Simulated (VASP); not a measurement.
# YbTl2BrO4 (P4/mmm) in VASP: single point with RPBE

Aim: the single point of YbTl2BrO4 with RPBE.

All numbers are computed with VASP 6.6.1; they aren't measurements. Logs are shortened: lines on timing, memory, paths and dates and some standing lists are left out, and cuts for length are marked.

## Step 1: The cell of the first run

It takes space group P4/mmm (No. 123, tetragonal). Conventional cell: a = 3.831 Å, b = 3.831 Å, c = 9.087 Å, α = 90.00°, β = 90.00°, γ = 90.00°. Within 4.6 Å of Br (site symmetry 4/mmm) lie 8 Tl at 3.42 Å and 8 O at 3.72 Å and 4 Br at 3.83 Å and 2 Yb at 4.54 Å. Within 2.9 Å of Tl (site symmetry 4mm) lie 4 O at 2.21 Å. Within 2.9 Å of O (site symmetry 2mm) lie 2 Tl at 2.21 Å and 2 Yb at 2.35 Å and 5 O at 2.71 Å. Within 3.1 Å of Yb (site symmetry 4/mmm) lie 8 O at 2.35 Å.

## Step 2: Single point, RPBE

Input file INCAR:

```
SYSTEM = YbTl2BrO4
PREC = Accurate
ENCUT = 600
EDIFF = 1E-6
ISMEAR = 0
SIGMA = 0.025
LREAL = .False.
LASPH = .True.
NELM = 200
ALGO = Normal
ISIF = 2
LWAVE = .False.
LCHARG = .False.
GGA = RP
NBANDS = 50
GGA_COMPAT = .False.
LMAXMIX = 6
```

Input file KPOINTS:

```
regular mesh
0
Gamma
  5 5 2
  0 0 0
```

Input file POSCAR:

```
YbTl2BrO4
1.0
    3.8307020000      0.0000000000      0.0000000000
    0.0000000000      3.8307020000      0.0000000000
    0.0000000000      0.0000000000      9.0868330000
Br Tl O Yb
1 2 4 1
Direct
    0.0000000000      0.0000000000      0.5000000000
    0.5000000000      0.5000000000      0.7293000000
    0.5000000000      0.5000000000      0.2707000000
    0.5000000000      0.0000000000      0.8510000000
    0.0000000000      0.5000000000      0.8510000000
    0.5000000000      0.0000000000      0.1490000000
    0.0000000000      0.5000000000      0.1490000000
    0.0000000000      0.0000000000      0.0000000000
```

Potentials or basis: VASP PAW PBE potentials, release 64 (Br, Tl_d, O, Yb).

Started as:

```bash
$ cat potpaw_PBE.64/Br/POTCAR potpaw_PBE.64/Tl_d/POTCAR potpaw_PBE.64/O/POTCAR potpaw_PBE.64/Yb/POTCAR > POTCAR
$ mpirun -np 1 vasp_std > vasp.out
```

OUTCAR:

```text
SYSTEM = YbTl2BrO4
   PREC = Accurate
   ENCUT = 600
   EDIFF = 1E-6
   ISMEAR = 0
   LREAL = .False.
   LASPH = .True.
   NELM = 200
   ISIF = 2
   GGA = RP

 ion  position               nearest neighbor table
   1  0.000  0.000  0.500-   2 3.42   3 3.42   2 3.42   3 3.42   2 3.42   3 3.42   2 3.42   3 3.42

   2  0.500  0.500  0.729-   4 2.21   5 2.21   4 2.21   5 2.21   1 3.42   1 3.42   1 3.42   1 3.42
                             8 3.66   8 3.66   8 3.66   8 3.66
   3  0.500  0.500  0.271-   6 2.21   7 2.21   6 2.21   7 2.21   1 3.42   1 3.42   1 3.42   1 3.42
                             8 3.66   8 3.66   8 3.66   8 3.66
   4  0.500  0.000  0.851-   2 2.21   2 2.21   8 2.35   8 2.35
   5  0.000  0.500  0.851-   2 2.21   2 2.21   8 2.35   8 2.35
   6  0.500  0.000  0.149-   3 2.21   3 2.21   8 2.35   8 2.35
   7  0.000  0.500  0.149-   3 2.21   3 2.21   8 2.35   8 2.35
   8  0.000  0.000  0.000-   4 2.35   5 2.35   6 2.35   7 2.35   5 2.35   7 2.35   4 2.35   6 2.35
                             2 3.66   3 3.66   2 3.66   3 3.66   2 3.66   3 3.66   2 3.66   3 3.66

  LATTYP: Found a simple tetragonal cell.
 ALAT       =     3.8307020000
 C/A-ratio  =     2.3721064703

  Lattice vectors:

 A1 = (   3.8307020000,   0.0000000000,   0.0000000000)
 A2 = (   0.0000000000,   3.8307020000,   0.0000000000)
 A3 = (   0.0000000000,   0.0000000000,   9.0868330000)

Analysis of symmetry for initial positions (statically):
=====================================================================
 Subroutine PRICEL returns:
 Original cell was already a primitive cell.

 Routine SETGRP: Setting up the symmetry group for a
 simple tetragonal supercell.

 Subroutine GETGRP returns: Found 16 space group operations
 (whereof 16 operations were pure point group operations)
 out of a pool of 16 trial point group operations.

The static configuration has the point symmetry D_4h.

Analysis of symmetry for dynamics (positions and initial velocities):
=====================================================================
 Subroutine PRICEL returns:
 Original cell was already a primitive cell.

 Routine SETGRP: Setting up the symmetry group for a
 simple tetragonal supercell.

 Subroutine GETGRP returns: Found 16 space group operations
 (whereof 16 operations were pure point group operations)
 out of a pool of 16 trial point group operations.

The dynamic configuration has the point symmetry D_4h.

 Subroutine INISYM returns: Found 16 space group operations
 (whereof 16 operations are pure point group operations),
 and found     1 'primitive' translations

----------------------------------------------------------------------------------------

                                     Primitive cell

  volume of cell :     133.3427

  direct lattice vectors                    reciprocal lattice vectors
     3.830702000  0.000000000  0.000000000     0.261048758  0.000000000  0.000000000
     0.000000000  3.830702000  0.000000000     0.000000000  0.261048758  0.000000000
     0.000000000  0.000000000  9.086833000     0.000000000  0.000000000  0.110049343

  length of vectors
     3.830702000  3.830702000  9.086833000     0.261048758  0.261048758  0.110049343

  position of ions in fractional coordinates (direct lattice)
     0.000000000  0.000000000  0.500000000
     0.500000000  0.500000000  0.729300000
     0.500000000  0.500000000  0.270700000
     0.500000000  0.000000000  0.851000000
     0.000000000  0.500000000  0.851000000
     0.500000000  0.000000000  0.149000000
     0.000000000  0.500000000  0.149000000
     0.000000000  0.000000000  0.000000000

  ion indices of the primitive-cell ions
   primitive index   ion index
                 1           1
                 2           2
                 3           3
                 4           4
                 5           5
                 6           6
                 7           7
                 8           8

----------------------------------------------------------------------------------------

 KPOINTS: regular mesh

Automatic generation of k-mesh.
 Grid dimensions read from file:
 generate k-points for:    5    5    2

 Generating k-lattice:

  Cartesian coordinates                     Fractional coordinates (reciprocal lattice)
     0.052209752  0.000000000  0.000000000     0.200000000  0.000000000  0.000000000
     0.000000000  0.052209752  0.000000000     0.000000000  0.200000000  0.000000000
     0.000000000  0.000000000  0.055024671     0.000000000  0.000000000  0.500000000

  Length of vectors
     0.052209752  0.052209752  0.055024671

  Shift w.r.t. Gamma in fractional coordinates (k-lattice)
     0.000000000  0.000000000  0.000000000

 Subroutine IBZKPT returns following result:
 ===========================================

 Found     12 irreducible k-points:

 Following reciprocal coordinates:
            Coordinates               Weight
  0.000000  0.000000  0.000000      1.000000
  0.200000  0.000000  0.000000      4.000000
  0.400000  0.000000  0.000000      4.000000
  0.200000  0.200000  0.000000      4.000000
  0.400000  0.200000  0.000000      8.000000
  0.400000  0.400000  0.000000      4.000000
  0.000000  0.000000  0.500000      1.000000
  0.200000  0.000000  0.500000      4.000000
  0.400000  0.000000  0.500000      4.000000
  0.200000  0.200000  0.500000      4.000000
  0.400000  0.200000  0.500000      8.000000
  0.400000  0.400000  0.500000      4.000000
   k-points           NKPTS =     12   k-points in BZ     NKDIM =     12   number of bands    NBANDS=     50
   number of dos      NEDOS =    301   number of ions     NIONS =      8
   total plane-waves  NPLWV =  81920
   dimension x,y,z NGX =    32 NGY =   32 NGZ =   80
   dimension x,y,z NGXF=    64 NGYF=   64 NGZF=  160
   ions per type =               1   2   4   1
   NGX,Y,Z   is equivalent  to a cutoff of  13.89, 13.89, 14.64 a.u.
   NGXF,Y,Z  is equivalent  to a cutoff of  27.77, 27.77, 29.27 a.u.
 SYSTEM =  YbTl2BrO4
   PREC   = accura    normal or accurate (medium, high low for compatibility)
   ISTART =      0    job   : 0-new  1-cont  2-samecut
   ICHARG =      2    charge: 1-file 2-atom 10-const
   ISPIN  =      1    spin polarized calculation?
   LNONCOLLINEAR =      F non collinear calculations
   LSORBIT =      F    spin-orbit coupling
   LASPH  =      T    aspherical Exc in radial PAW
   ENCUT  =  600.0 eV  44.10 Ry    6.64 a.u.   7.65  7.65 18.15*2*pi/ulx,y,z
   NELM   =    200;   NELMIN=  2; NELMDL= -5     # of ELM steps
   EDIFF  = 0.1E-05   stopping-criterion for ELM
   LREAL  =      F    real-space projection
[... 7 lines left out ...]
   TEBEG  =    0.0;   TEEND  =   0.0 temperature during run
   PSTRESS=    0.0 pullay stress
   NELECT =      81.0000    total number of electrons
   NUPDOWN=      -1.0000    fix difference up-down
   EMIN   =  10.00;   EMAX   =-10.00  energy-range for DOS
   EFERMI =   0.00;   METHOD = LEGACY
   ISMEAR =     0;   SIGMA  =   0.03  broadening in eV -4-tet -1-fermi 0-gaus
   EFERMI_NEDOS =   21; number of points for ismear=-14 and -15
   IALGO  =     38    algorithm
   IMIX   =      4    mixing-type and parameters
     AMIX     =   0.40;   BMIX     =  1.00
     AMIX_MAG =   1.60;   BMIX_MAG =  1.00
  volume/ion in A,a.u.               =      16.67       112.48
  Fermi-wavevector in a.u.,A,eV,Ry     =   1.386479  2.620066 26.154820  1.922325
  Thomas-Fermi vector in A             =   2.510791
   LORBIT       =      0    0 simple, 1 ext, 2 COOP (PROOUT), +10 PAW based schemes
   GGA     = RP    functional components
   LHFCALC =     F    Hartree Fock is set to
   AEXX    =    0.0000 exact exchange contribution
   IVDW    =     0    specifies the selected vdW correction
   LEPSILON=     F    determine dielectric tensor
   LRPA    =     F    only Hartree local field effects (RPA)
 non-spin polarized calculation
 Gauss-broadening in eV      SIGMA  =   0.03
  energy-cutoff  :      600.00
  volume of cell :      133.34
 maximum number of plane-waves:      4492
 NGX is ok and might be reduce to    32

 number of electron      81.0000026 magnetization

 Free energy of the ion-electron system (eV)
  ---------------------------------------------------
  ext. energy  EPLUGINS =         0.00000000
  ---------------------------------------------------
  free energy    TOTEN  =       -35.18134016 eV

  energy without entropy =      -35.17555498  energy(sigma->0) =      -35.17844757

 E-fermi :   3.6567     XC(G=0): -10.2377

 val. band max:        3.6536791452   @ k =   0.2000   0.0000   0.0000
 cond. band min:       3.6666042462   @ k =   0.2000   0.0000   0.5000
 fundamental gap:      0.0129251009
 Fermi energy:         3.6566983672

 k-point     1 :       0.0000    0.0000    0.0000
  band No.  band energies     occupation
      1     -46.8844      2.00000
      2     -19.1297      2.00000
      3     -18.9006      2.00000
      4     -18.9006      2.00000
      5     -14.3598      2.00000
      6     -13.5301      2.00000
[... 42 lines left out ...]
     49      11.7692      0.00000
     50      11.7692      0.00000

 k-point     2 :       0.2000    0.0000    0.0000
  band No.  band energies     occupation
      1     -46.8829      2.00000
      2     -19.0840      2.00000
      3     -19.0411      2.00000
      4     -18.8961      2.00000
      5     -14.1452      2.00000
      6     -13.5187      2.00000
[... 42 lines left out ...]
     49      12.1711      0.00000
     50      12.2613      0.00000

 k-point     3 :       0.4000    0.0000    0.0000
  band No.  band energies     occupation
      1     -46.8805      2.00000
      2     -19.2489      2.00000
      3     -19.0072      2.00000
      4     -18.8888      2.00000
      5     -13.7663      2.00000
      6     -13.5407      2.00000
[... 466 lines left out ...]
     49      11.8405      0.00000
     50      12.0217      0.00000

 k-point    12 :       0.4000    0.4000    0.5000
  band No.  band energies     occupation
      1     -46.8766      2.00000
      2     -19.2315      2.00000
      3     -19.2278      2.00000
      4     -18.8923      2.00000
      5     -13.4257      2.00000
      6     -13.3667      2.00000
[... 42 lines left out ...]
     49      11.3821      0.00000
     50      11.5543      0.00000

------------------------ aborting loop because EDIFF is reached ----------------------------------------

  FORCE on cell =-STRESS in cart. coord.  units (eV):
  Direction    XX          YY          ZZ          XY          YZ          ZX
  --------------------------------------------------------------------------------------
  -------------------------------------------------------------------------------------
  Total        8.7569072      8.7569072      2.3184731      0.0000000      0.0000000      0.0000000
  in kB      105.2184853    105.2184853     27.8575778      0.0000000      0.0000000      0.0000000
  external PRESSURE =      79.4315161 kB  Pullay stress =       0.0000000 kB

 VOLUME and BASIS-vectors are now :
 -----------------------------------------------------------------------------
  energy-cutoff  :      600.00
  volume of cell :      133.34
      direct lattice vectors                 reciprocal lattice vectors
     3.830702000  0.000000000  0.000000000     0.261048758  0.000000000  0.000000000
     0.000000000  3.830702000  0.000000000     0.000000000  0.261048758  0.000000000
     0.000000000  0.000000000  9.086833000     0.000000000  0.000000000  0.110049343

 POSITION                                       TOTAL-FORCE (eV/Angst)
 -----------------------------------------------------------------------------------
      0.00000      0.00000      4.54342        -0.000000      0.000000      0.000000
      1.91535      1.91535      6.62703        -0.000000      0.000000     -0.172303
      1.91535      1.91535      2.45981         0.000000     -0.000000      0.172303
      1.91535      0.00000      7.73289        -0.000000      0.000000     -0.007653
      0.00000      1.91535      7.73289        -0.000000     -0.000000     -0.007653
      1.91535      0.00000      1.35394         0.000000      0.000000      0.007653
      0.00000      1.91535      1.35394        -0.000000      0.000000      0.007653
      0.00000      0.00000      0.00000        -0.000000      0.000000      0.000000
 -----------------------------------------------------------------------------------
    total drift:                                0.000000      0.000000      0.000000

  FREE ENERGIE OF THE ION-ELECTRON SYSTEM (eV)
  ---------------------------------------------------
  free  energy   TOTEN  =       -35.1813401600 eV

  energy  without entropy=      -35.1755549816  energy(sigma->0) =      -35.17844757
```

It took 9.3 min on 1 thread of Intel Xeon (Emerald Rapids), shared host; peak memory 0.35 GiB.

Results:

- Free energy: -35.1813 eV
- Pressure: 7.9 GPa
- Largest force: 0.172 eV/Å
- Band gap on the k mesh: zero (an odd number of electrons rules out a gap without spin polarisation)

Forces in eV/Å, atoms in the order of the input:
```
Br   0.000  0.000  0.000
Tl   0.000  0.000 -0.172
Tl   0.000  0.000  0.172
O    0.000  0.000 -0.008
O    0.000  0.000 -0.008
O    0.000  0.000  0.008
O    0.000  0.000  0.008
Yb   0.000  0.000  0.000
```

Levels at points of the mesh, in eV from the Fermi level:
```tsv
k point	band 38	band 39	band 40	band 41	band 42	band 43
(0.00, 0.00, 0.00)	-0.41	-0.23	0.05	0.05	0.10	1.67
(0.00, 0.00, 0.50)	-0.40	0.05	0.05	0.09	0.59	0.64
```

Caveat: the stress differs along the axes, from 3 to 11 GPa; the PAW data sets were made with another functional, which shifts forces and pressure a little; spin-orbit coupling is left out, which moves the levels of the heavy elements; an odd number of electrons without spin polarisation forces a metal; a magnetic or distorted state may lie lower. Spin polarisation is off, so any magnetic state and its effect on volume and gap are missing.
